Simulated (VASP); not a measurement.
A run of VASP 6.6.1:

The input INCAR:

```
  PREC = Accurate
  ENCUT = 520
  EDIFF = 1E-7
  ISMEAR = 0
  SIGMA = 0.05
  LREAL = False
  LASPH = True
  NELM = 150
  ALGO = Fast
  ISIF = 2
  LWAVE = False
  LCHARG = True
  ISPIN = 2
  MAGMOM = 7 7 0 0
  LORBIT = 11
  LMAXMIX = 6
  GGA = PE
  LELF = True
  LVHAR = True
  NBANDS = 35
```

KPOINTS

```
Automatic mesh
0
Gamma
  4 4 4
```

Contents of POSCAR:

```
CmP
1.0
    4.8157641923      0.0000000000      0.0000000000
    0.0000000000      4.8157641923      0.0000000000
    0.0000000000      0.0000000000      5.9956377049
Cm P
2 2
Direct
    0.0000000000      0.5000000000      0.0000000000
    0.5000000000      0.0000000000      0.5000000000
    0.0000000000      0.0000000000      0.2500000000
    0.0000000000      0.0000000000      0.7500000000
```

Potentials or basis: VASP PAW PBE potentials, release 64 (Cm, P).

The run is started by

```sh
$ cat potpaw_PBE.64/Cm/POTCAR potpaw_PBE.64/P/POTCAR > POTCAR
$ mpirun -np 1 vasp_std > vasp.out
```

Hardware: 1 thread of Intel(R) Xeon(R) 6975P-C (Granite Rapids), on a shared host.

Q: Estimate the wall time of this run.

A: Run time: 6.5 min on 1 thread of Intel(R) Xeon(R) 6975P-C (Granite Rapids) (shared host), peak memory 0.38 GiB. Counts: scf iterations 53, k points 18.
